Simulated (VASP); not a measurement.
Crystal: Al2O3.

```xyz
10
Lattice="2.4039 1.3879 4.3742 -2.4039 1.3879 4.3742 0.0000 -2.7758 4.3742" Properties=species:S:1:pos:R:3 pbc="T T T"
Al    0.0000    0.0000    8.5024
Al    0.0000    0.0000   11.1815
Al    0.0000    0.0000    1.9411
Al    0.0000    0.0000    4.6202
O     0.9311   -1.3879    5.4678
O     1.6675    0.1124    7.6549
O    -1.6675   -0.1124    5.4678
O     0.7364    1.5003    5.4678
O    -0.7364   -1.5003    7.6549
O    -0.9311    1.3879    7.6549
```

Base run:

* Program: VASP 6.6.1
* Functional: PBE
* Potentials or basis: VASP PAW PBE potentials, release 64 (Al, O)
* Cutoff: 520 eV
* k mesh: 4 × 4 × 4, shifted
* Occupations: fermi-dirac, width 0.01 eV
* Spin: no spin polarisation

Its results: band gap on the k mesh 6.19 eV; pressure -0.1 GPa; largest force 0.016 eV/Å.

**Question.** The run is repeated on the same cell with these changes: functional from PBE to HSE06; k mesh from 4 × 4 × 4, shifted to 2 × 2 × 2, through Γ. What comes out?

**Answer.** Band gap on the k mesh 7.70 eV; pressure -8.4 GPa; largest force 0.025 eV/Å.

Several settings changed at once.

Caveats: some runs use coarse meshes; a shifted mesh leaves out Γ, where band edges can lie (at least some runs); the PAW data sets were made with another functional, which shifts forces and pressure a little (at least some runs).

A k mesh can miss the band edges.

Wall-clock times with 10 atoms in the input: PBE single point, 46 s; HSE06 single point, 5.9 min. They ran on one MPI rank of AMD EPYC (Zen 3). Launch command: `mpirun -np 1 vasp_std > vasp.out`. The times give a sense of scale, and aren't a controlled comparison. The hosts were shared with other jobs.
